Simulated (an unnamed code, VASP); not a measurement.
**One calculation of Ge, two programs**

Contents of INCAR:

```
SYSTEM = Ge
PREC = Accurate ; ENCUT = 500
EDIFF = 1E-6 ; ISMEAR = 0
SIGMA = 0.15 ; LREAL = .False.
LASPH = .True. ; NELM = 120
ALGO = Normal ; ISIF = 2
LWAVE = .False. ; LCHARG = .False.
GGA = PS ; NBANDS = 21
GGA_COMPAT = .False.
```

File KPOINTS:

```
regular mesh
0
Gamma
  20 20 20
  0 0 0
```

Contents of POSCAR:

```
Ge
1.0
    0.0000000000      2.7491382269      3.0240520496
    2.7491382269      0.0000000000      3.0240520496
    2.7491382269      2.7491382269      0.0000000000
Ge
2
Direct
    0.5000000000      0.5000000000      0.5000000000
    0.7500000000      0.7500000000      0.7500000000
```

Input for the unnamed code:

```yaml
crystal:
  lattice:
    - [0.0, 2.7491382269, 3.0240520496]
    - [2.7491382269, 0.0, 3.0240520496]
    - [2.7491382269, 2.7491382269, 0.0]
  atoms:
    - { symbol: Ge, position: [0.5, 0.5, 0.5] }
    - { symbol: Ge, position: [0.75, 0.75, 0.75] }
basis:
  ecutwfc: 420
kpoints:
  mp_grid: { grid: [20, 20, 20] }
hamiltonian:
  xc: pbesol
scf:
  occupations: { method: gaussian, width: 0.15 }
output:
  forces: true
  stress: true
  eigenvalues: true
```

Alike in both runs: task single point; functional PBEsol; k mesh 20 × 20 × 20; occupations gaussian, width 0.15 eV; no spin polarisation.

|  | VASP | unnamed code |
| --- | --- | --- |
| version | VASP 6.6.1 | unnamed code |
| potentials or method | VASP PAW PBE potentials, release 64 (Ge_d) | scalar-relativistic, plane waves, PAW |
| plane-wave cutoff (eV) | 500 | 420 |
| valence electrons in the cell | 28 | 28 |

The unnamed code gave:

* gap on the k mesh at the Fermi level (eV): none
* pressure (GPa): 0.0
* traceless stress, the component that is largest in VASP (GPa): -5.12

Which values does VASP return?

gap on the k mesh at the Fermi level (eV): none; pressure (GPa): -0.4; traceless stress, the component that is largest in VASP (GPa): -5.13.

VASP's potentials were made for PBE, not for PBEsol. A gap of «none» marks a metal or a gap that the smearing closes. The functional is the same, so the differences come from potentials, cutoffs and numerics.

How long it took:

- unnamed code: 23 s of wall time on 1 thread of an Arm Neoverse V2, started by `dft run input.yaml --threads 1 --pin off --max-ram 2560MiB --backend cpu --events-out ev --progress --plain --runs-dir out`.

Each time is that of a single run on a shared host, so it is rough. A time includes anything else that the run computed. The unnamed code was a development build.
